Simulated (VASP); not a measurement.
# GaSe (P6_3/mmc) in VASP: a series of runs

The runs below take GaSe through equation of state, with vdW-DF2.

Everything below comes from runs of VASP 6.6.1. Logs are shortened: lines on timing, memory, paths and dates and some standing lists are left out, and cuts for length are marked.

### Step 1. The cell of the first run

It takes space group P6_3/mmc (No. 194, hexagonal). Conventional cell: a = 3.742 Å, b = 3.742 Å, c = 15.919 Å, α = 90.00°, β = 90.00°, γ = 120.00°. Within 3.3 Å of Se (site symmetry 3m) lie 3 Ga at 2.48 Å. Within 3.1 Å of Ga (site symmetry 3m) lie 1 Ga at 2.32 Å and 3 Se at 2.48 Å.

### Step 2. Equation of state, vdW-DF2

File POSCAR.step1:

```
GaSe
1.0
    3.6394273877      0.0000000000      0.0000000000
   -1.8197136939      3.1518365730      0.0000000000
    0.0000000000      0.0000000000     15.4826415246
Se Ga
4 4
Direct
    0.6666666667      0.3333333333      0.4000000000
    0.3333333333      0.6666666667      0.9000000000
    0.6666666667      0.3333333333      0.1000000000
    0.3333333333      0.6666666667      0.6000000000
    0.6666666667      0.3333333333      0.8230000000
    0.3333333333      0.6666666667      0.3230000000
    0.6666666667      0.3333333333      0.6770000000
    0.3333333333      0.6666666667      0.1770000000
```

File POSCAR.step2:

```
GaSe
1.0
    3.6914262329      0.0000000000      0.0000000000
   -1.8457131164      3.1968688939      0.0000000000
    0.0000000000      0.0000000000     15.7038520045
Se Ga
4 4
Direct
    0.6666666667      0.3333333333      0.4000000000
    0.3333333333      0.6666666667      0.9000000000
    0.6666666667      0.3333333333      0.1000000000
    0.3333333333      0.6666666667      0.6000000000
    0.6666666667      0.3333333333      0.8230000000
    0.3333333333      0.6666666667      0.3230000000
    0.6666666667      0.3333333333      0.6770000000
    0.3333333333      0.6666666667      0.1770000000
```

File POSCAR.step3:

```
GaSe
1.0
    3.7420000000      0.0000000000      0.0000000000
   -1.8710000000      3.2406670610      0.0000000000
    0.0000000000      0.0000000000     15.9190000000
Se Ga
4 4
Direct
    0.6666666667      0.3333333333      0.4000000000
    0.3333333333      0.6666666667      0.9000000000
    0.6666666667      0.3333333333      0.1000000000
    0.3333333333      0.6666666667      0.6000000000
    0.6666666667      0.3333333333      0.8230000000
    0.3333333333      0.6666666667      0.3230000000
    0.6666666667      0.3333333333      0.6770000000
    0.3333333333      0.6666666667      0.1770000000
```

File POSCAR.step4:

```
GaSe
1.0
    3.7912424891      0.0000000000      0.0000000000
   -1.8956212445      3.2833123075      0.0000000000
    0.0000000000      0.0000000000     16.1284845494
Se Ga
4 4
Direct
    0.6666666667      0.3333333333      0.4000000000
    0.3333333333      0.6666666667      0.9000000000
    0.6666666667      0.3333333333      0.1000000000
    0.3333333333      0.6666666667      0.6000000000
    0.6666666667      0.3333333333      0.8230000000
    0.3333333333      0.6666666667      0.3230000000
    0.6666666667      0.3333333333      0.6770000000
    0.3333333333      0.6666666667      0.1770000000
```

File POSCAR.step5:

```
GaSe
1.0
    3.8392379955      0.0000000000      0.0000000000
   -1.9196189977      3.3248776353      0.0000000000
    0.0000000000      0.0000000000     16.3326642571
Se Ga
4 4
Direct
    0.6666666667      0.3333333333      0.4000000000
    0.3333333333      0.6666666667      0.9000000000
    0.6666666667      0.3333333333      0.1000000000
    0.3333333333      0.6666666667      0.6000000000
    0.6666666667      0.3333333333      0.8230000000
    0.3333333333      0.6666666667      0.3230000000
    0.6666666667      0.3333333333      0.6770000000
    0.3333333333      0.6666666667      0.1770000000
```

File INCAR:

```
SYSTEM = GaSe
  GGA = ML
  LUSE_VDW = .True.
  AGGAC = 0.0
  ZAB_VDW = -1.8867
  ISMEAR = 0
  SIGMA = 0.03
  LWAVE = .False.
  LCHARG = .False.
  ISIF = 2
  NSW = 0
  PREC = Accurate
  LASPH = .True.
  LREAL = .False.
  ALGO = Normal
  EDIFF = 1E-6
  NELM = 120
  GGA_COMPAT = .False.
  ENCUT = 370
  EFERMI = MIDGAP
  KPAR = 8
```

File KPOINTS:

```
Automatic mesh
0
Gamma
  7 7 2
  0 0 0
```

Potentials or basis: VASP PAW PBE potentials, release 64 (Se, Ga_d).

Command:

```sh
cat potpaw_PBE.64/Se/POTCAR potpaw_PBE.64/Ga_d/POTCAR > POTCAR
cp POSCAR.step1 POSCAR
mpirun -np 8 vasp_std > vasp.out
cp POSCAR.step2 POSCAR
mpirun -np 8 vasp_std > vasp.out
cp POSCAR.step3 POSCAR
mpirun -np 8 vasp_std > vasp.out
cp POSCAR.step4 POSCAR
mpirun -np 8 vasp_std > vasp.out
cp POSCAR.step5 POSCAR
mpirun -np 8 vasp_std > vasp.out
```

OUTCAR:

```text
SYSTEM = GaSe
   GGA = ML
   ISMEAR = 0
   ISIF = 2
   NSW = 0
   PREC = Accurate
   LASPH = .True.
   LREAL = .False.
   EDIFF = 1E-6
   NELM = 120
   ENCUT = 370
   EFERMI = MIDGAP

 Found     16 irreducible k-points:

 Following reciprocal coordinates:
            Coordinates               Weight
  0.000000  0.000000  0.000000      1.000000
  0.142857  0.000000  0.000000      6.000000
  0.285714  0.000000  0.000000      6.000000
  0.428571 -0.000000  0.000000      6.000000
  0.142857  0.142857  0.000000      6.000000
  0.285714  0.142857  0.000000     12.000000
   k-points           NKPTS =     16   k-points in BZ     NKDIM =     16   number of bands    NBANDS=     45
   number of dos      NEDOS =    301   number of ions     NIONS =      8
   total plane-waves  NPLWV =  62208
   dimension x,y,z NGX =    24 NGY =   24 NGZ =  108
   dimension x,y,z NGXF=    48 NGYF=   48 NGZF=  216
   ions per type =               4   4
   NGX,Y,Z   is equivalent  to a cutoff of  10.39, 10.39, 10.99 a.u.
   NGXF,Y,Z  is equivalent  to a cutoff of  20.78, 20.78, 21.99 a.u.
 SYSTEM =  GaSe
   PREC   = accura    normal or accurate (medium, high low for compatibility)
   ISTART =      0    job   : 0-new  1-cont  2-samecut
   ICHARG =      2    charge: 1-file 2-atom 10-const
   ISPIN  =      1    spin polarized calculation?
   LNONCOLLINEAR =      F non collinear calculations
   LSORBIT =      F    spin-orbit coupling
   LASPH  =      T    aspherical Exc in radial PAW
   ENCUT  =  370.0 eV  27.19 Ry    5.21 a.u.   6.02  6.02 25.62*2*pi/ulx,y,z
   NELM   =    120;   NELMIN=  2; NELMDL=  0     # of ELM steps
   EDIFF  = 0.1E-05   stopping-criterion for ELM
   LREAL  =      F    real-space projection
   EDIFFG = 0.1E-04   stopping-criterion for IOM
   NSW    =      0    number of steps for IOM
   IBRION =     -1    ionic relax: 0-MD 1-quasi-New 2-CG
   NFREE  =      0    steps in history (QN), initial steepest desc. (CG)
   ISIF   =      2    stress and relaxation
   ISYM   =      2    0-nonsym 1-usesym 2-fastsym
   POTIM  = 0.5000    time-step for ionic-motion
   TEBEG  =    0.0;   TEEND  =   0.0 temperature during run

   SCALEE = 1.0000    scale energy and forces
   PSTRESS=    0.0 pullay stress
   NELECT =      76.0000    total number of electrons
   NUPDOWN=      -1.0000    fix difference up-down
   EMIN   =  10.00;   EMAX   =-10.00  energy-range for DOS
   EFERMI =   0.00;   METHOD = MIDGAP
   ISMEAR =     0;   SIGMA  =   0.03  broadening in eV -4-tet -1-fermi 0-gaus
   EFERMI_NEDOS =   21; number of points for ismear=-14 and -15
   IALGO  =     38    algorithm
   IMIX   =      4    mixing-type and parameters
     AMIX     =   0.40;   BMIX     =  1.00
     AMIX_MAG =   1.60;   BMIX_MAG =  1.00
  volume/ion in A,a.u.               =      26.06       175.87
  Fermi-wavevector in a.u.,A,eV,Ry     =   1.169464  2.209966 18.607948  1.367646
  Thomas-Fermi vector in A             =   2.305936
   LORBIT       =      0    0 simple, 1 ext, 2 COOP (PROOUT), +10 PAW based schemes
   GGA     = ML    functional components
   LHFCALC =     F    Hartree Fock is set to
   AEXX    =    0.0000 exact exchange contribution
   IVDW_NL    =     1    kernel type
   BPARAM     = 6.3000
   IVDW    =     0    specifies the selected vdW correction
   LEPSILON=     F    determine dielectric tensor
   LRPA    =     F    only Hartree local field effects (RPA)

   CSHIFT  =0.1000    complex shift for real part using Kramers Kronig

   OMEGAMAX=  -1.0    maximum frequency
 non-spin polarized calculation
 Gauss-broadening in eV      SIGMA  =   0.03
  energy-cutoff  :      370.00
  volume of cell :      208.49
 maximum number of plane-waves:      3410
   NGX = 13   NGY = 13   NGZ = 51

 number of electron      75.9999932 magnetization

 Free energy of the ion-electron system (eV)
  ---------------------------------------------------
  ext. energy  EPLUGINS =         0.00000000
  ---------------------------------------------------
  free energy    TOTEN  =        -7.84439692 eV

  energy without entropy =       -7.84439692  energy(sigma->0) =       -7.84439692

 E-fermi :   3.0208     XC(G=0):  -8.9435

 val. band max:        2.6803751263   @ k =   0.0000   0.0000   0.0000
 cond. band min:       3.3612061811   @ k =   0.0000   0.0000   0.0000
 fundamental gap:      0.6808310548
 Fermi energy:         3.0207906537

 k-point     1 :       0.0000    0.0000    0.0000
  band No.  band energies     occupation
      1     -12.4603      2.00000
      2     -12.4602      2.00000
      3     -12.3041      2.00000
      4     -12.3041      2.00000
      5     -12.3040      2.00000
      6     -12.3040      2.00000
[... 37 lines left out ...]
     44       6.5941      0.00000
     45       6.6349      0.00000

 k-point     2 :       0.1429    0.0000    0.0000
  band No.  band energies     occupation
      1     -12.4579      2.00000
      2     -12.4577      2.00000
      3     -12.3328      2.00000
      4     -12.3308      2.00000
      5     -12.3046      2.00000
      6     -12.3045      2.00000
[... 37 lines left out ...]
     44       6.5720      0.00000
     45       6.8309      0.00000

 k-point     3 :       0.2857    0.0000    0.0000
  band No.  band energies     occupation
      1     -12.4529      2.00000
      2     -12.4527      2.00000
      3     -12.3865      2.00000
      4     -12.3829      2.00000
      5     -12.3063      2.00000
      6     -12.3062      2.00000
[... 37 lines left out ...]
     44       6.9252      0.00000
     45       6.9823      0.00000

 k-point     4 :       0.4286   -0.0000    0.0000
  band No.  band energies     occupation
      1     -12.4501      2.00000
      2     -12.4495      2.00000
      3     -12.4205      2.00000
      4     -12.4178      2.00000
      5     -12.3173      2.00000
      6     -12.3150      2.00000
[... 37 lines left out ...]
     44       6.6229      0.00000
     45       6.7642      0.00000

 k-point     5 :       0.1429    0.1429    0.0000
  band No.  band energies     occupation
      1     -12.4540      2.00000
      2     -12.4539      2.00000
      3     -12.3718      2.00000
      4     -12.3683      2.00000
      5     -12.3070      2.00000
      6     -12.3069      2.00000
[... 37 lines left out ...]
     44       6.5523      0.00000
     45       7.2592      0.00000

 k-point     6 :       0.2857    0.1429    0.0000
  band No.  band energies     occupation
      1     -12.4495      2.00000
      2     -12.4491      2.00000
      3     -12.4108      2.00000
      4     -12.4077      2.00000
      5     -12.3111      2.00000
      6     -12.3110      2.00000
[... 37 lines left out ...]
     44       6.6202      0.00000
     45       7.2414      0.00000

 [... further k-points ...]
[... 5 lines left out ...]
  --------------------------------------------------------------------------------------
  -------------------------------------------------------------------------------------
  Total        3.1278354      3.1278354      4.0872030      0.0000000      0.0000000      0.0000000
  in kB       24.0368049     24.0368049     31.4093578      0.0000000      0.0000000      0.0000000
  external PRESSURE =      26.4943225 kB  Pullay stress =       0.0000000 kB

 VOLUME and BASIS-vectors are now :
 -----------------------------------------------------------------------------
  energy-cutoff  :      370.00
  volume of cell :      208.49
      direct lattice vectors                 reciprocal lattice vectors
     3.839237996  0.000000000  0.000000000     0.260468354  0.150381474  0.000000000
    -1.919618998  3.324877635  0.000000000     0.000000000  0.300762948  0.000000000
     0.000000000  0.000000000 16.332664257     0.000000000  0.000000000  0.061226998

 POSITION                                       TOTAL-FORCE (eV/Angst)
 -----------------------------------------------------------------------------------
      1.91962      1.10829      6.53307        -0.000000     -0.000000     -0.251595
     -0.00000      2.21659     14.69940        -0.000000     -0.000000     -0.251595
      1.91962      1.10829      1.63327         0.000000      0.000000      0.251595
     -0.00000      2.21659      9.79960        -0.000000      0.000000      0.251595
      1.91962      1.10829     13.44178        -0.000000      0.000000      1.126214
     -0.00000      2.21659      5.27545        -0.000000     -0.000000      1.126214
      1.91962      1.10829     11.05721         0.000000      0.000000     -1.126214
     -0.00000      2.21659      2.89088         0.000000     -0.000000     -1.126214
 -----------------------------------------------------------------------------------
    total drift:                               -0.000000      0.000000      0.000000

  FREE ENERGIE OF THE ION-ELECTRON SYSTEM (eV)
  ---------------------------------------------------
  free  energy   TOTEN  =        -7.8443969227 eV

  energy  without entropy=       -7.8443969227  energy(sigma->0) =       -7.84439692

Total vdW correction in eV:     14.4649340
```

It took 11 min on 8 MPI ranks of Intel Xeon Platinum 8259CL at 2.50GHz (Skylake/Cascade Lake), shared host; peak memory 0.62 GiB.

What came out:

```yaml
Equilibrium_volume: "27.58 Å³/atom (rough: see the caveat)"
Bulk_modulus_at_fixed_shape_and_positions: 43 GPa (rough)
```

Energy against volume, from the lowest point:
```
volume (Å³/atom)  energy (meV/atom)
          22.200             200.31
          23.165             119.90
          24.130              62.40
          25.096              23.58
          26.061               0.00
```

Caveat: the minimum lies near or beyond the end of the volumes run; the cell was scaled at fixed shape and fractional positions, which overstates the stiffness of a crystal with free parameters, most of all of layers and chains; the PAW data sets were made with another functional, which shifts forces and pressure a little.

### Step 3. Equation of state, vdW-DF2

POSCAR.step1: that of step 2 with these lines changed.

```diff
@@ -2,5 +2,5 @@
 1.0
-    3.6394273877      0.0000000000      0.0000000000
-   -1.8197136939      3.1518365730      0.0000000000
-    0.0000000000      0.0000000000     15.4826415246
+    3.6261929894      0.0000000000      0.0000000000
+   -1.8130964947      3.1403752479      0.0000000000
+    0.0000000000      0.0000000000     15.4263405127
 Se Ga
```

POSCAR.step2: that of step 2 with these lines changed.

```diff
@@ -2,5 +2,5 @@
 1.0
-    3.6914262329      0.0000000000      0.0000000000
-   -1.8457131164      3.1968688939      0.0000000000
-    0.0000000000      0.0000000000     15.7038520045
+    3.6656112188      0.0000000000      0.0000000000
+   -1.8328056094      3.1745124359      0.0000000000
+    0.0000000000      0.0000000000     15.5940312646
 Se Ga
```

POSCAR.step3: that of step 2 with these lines changed.

```diff
@@ -2,5 +2,5 @@
 1.0
-    3.7420000000      0.0000000000      0.0000000000
-   -1.8710000000      3.2406670610      0.0000000000
-    0.0000000000      0.0000000000     15.9190000000
+    3.7041994358      0.0000000000      0.0000000000
+   -1.8520997179      3.2079308121      0.0000000000
+    0.0000000000      0.0000000000     15.7581910257
 Se Ga
```

POSCAR.step4: that of step 2 with these lines changed.

```diff
@@ -2,5 +2,5 @@
 1.0
-    3.7912424891      0.0000000000      0.0000000000
-   -1.8956212445      3.2833123075      0.0000000000
-    0.0000000000      0.0000000000     16.1284845494
+    3.7420000000      0.0000000000      0.0000000000
+   -1.8710000000      3.2406670610      0.0000000000
+    0.0000000000      0.0000000000     15.9190000000
 Se Ga
```

POSCAR.step5: that of step 2 with these lines changed.

```diff
@@ -2,5 +2,5 @@
 1.0
-    3.8392379955      0.0000000000      0.0000000000
-   -1.9196189977      3.3248776353      0.0000000000
-    0.0000000000      0.0000000000     16.3326642571
+    3.7790519146      0.0000000000      0.0000000000
+   -1.8895259573      3.2727549603      0.0000000000
+    0.0000000000      0.0000000000     16.0766241124
 Se Ga
```

File POSCAR.step6:

```
GaSe
1.0
    3.8153911815      0.0000000000      0.0000000000
   -1.9076955908      3.3042256886      0.0000000000
    0.0000000000      0.0000000000     16.2312165201
Se Ga
4 4
Direct
    0.6666666667      0.3333333333      0.4000000000
    0.3333333333      0.6666666667      0.9000000000
    0.6666666667      0.3333333333      0.1000000000
    0.3333333333      0.6666666667      0.6000000000
    0.6666666667      0.3333333333      0.8230000000
    0.3333333333      0.6666666667      0.3230000000
    0.6666666667      0.3333333333      0.6770000000
    0.3333333333      0.6666666667      0.1770000000
```

File POSCAR.step7:

```
GaSe
1.0
    3.8510511099      0.0000000000      0.0000000000
   -1.9255255550      3.3351080925      0.0000000000
    0.0000000000      0.0000000000     16.3829189254
Se Ga
4 4
Direct
    0.6666666667      0.3333333333      0.4000000000
    0.3333333333      0.6666666667      0.9000000000
    0.6666666667      0.3333333333      0.1000000000
    0.3333333333      0.6666666667      0.6000000000
    0.6666666667      0.3333333333      0.8230000000
    0.3333333333      0.6666666667      0.3230000000
    0.6666666667      0.3333333333      0.6770000000
    0.3333333333      0.6666666667      0.1770000000
```

INCAR: that of step 2 with these lines changed.

```diff
@@ -15,6 +15,6 @@
   ALGO = Normal
-  EDIFF = 1E-6
+  EDIFF = 1E-7
   NELM = 120
   GGA_COMPAT = .False.
-  ENCUT = 370
+  ENCUT = 600
   EFERMI = MIDGAP
```

File KPOINTS:

```
Automatic mesh
0
Gamma
  11 11 3
  0 0 0
```

Potentials or basis: VASP PAW PBE potentials, release 64 (Se, Ga_d).

Command:

```sh
cat potpaw_PBE.64/Se/POTCAR potpaw_PBE.64/Ga_d/POTCAR > POTCAR
cp POSCAR.step1 POSCAR
mpirun -np 8 vasp_std > vasp.out
cp POSCAR.step2 POSCAR
mpirun -np 8 vasp_std > vasp.out
cp POSCAR.step3 POSCAR
mpirun -np 8 vasp_std > vasp.out
cp POSCAR.step4 POSCAR
mpirun -np 8 vasp_std > vasp.out
cp POSCAR.step5 POSCAR
mpirun -np 8 vasp_std > vasp.out
cp POSCAR.step6 POSCAR
mpirun -np 8 vasp_std > vasp.out
cp POSCAR.step7 POSCAR
mpirun -np 8 vasp_std > vasp.out
```

Run time: 33 min. Hardware: 8 MPI ranks of Intel Xeon Platinum 8259CL at 2.50GHz (Skylake/Cascade Lake), shared host; peak memory 1.3 GiB.

It converged, with:

- Equilibrium volume: 27.58 Å³/atom (rough: see the caveat)
- Bulk modulus at fixed shape and positions: 43 GPa (rough)

Energy against volume, from the lowest point:
| volume (Å³/atom) | energy (meV/atom) |
| --- | --- |
| 21.959 | 228.00 |
| 22.683 | 160.44 |
| 23.406 | 107.14 |
| 24.130 | 66.06 |
| 24.854 | 35.47 |
| 25.578 | 13.87 |
| 26.302 | 0.00 |

Caveat: the minimum lies near or beyond the end of the volumes run; the cell was scaled at fixed shape and fractional positions, which overstates the stiffness of a crystal with free parameters, most of all of layers and chains; the PAW data sets were made with another functional, which shifts forces and pressure a little.
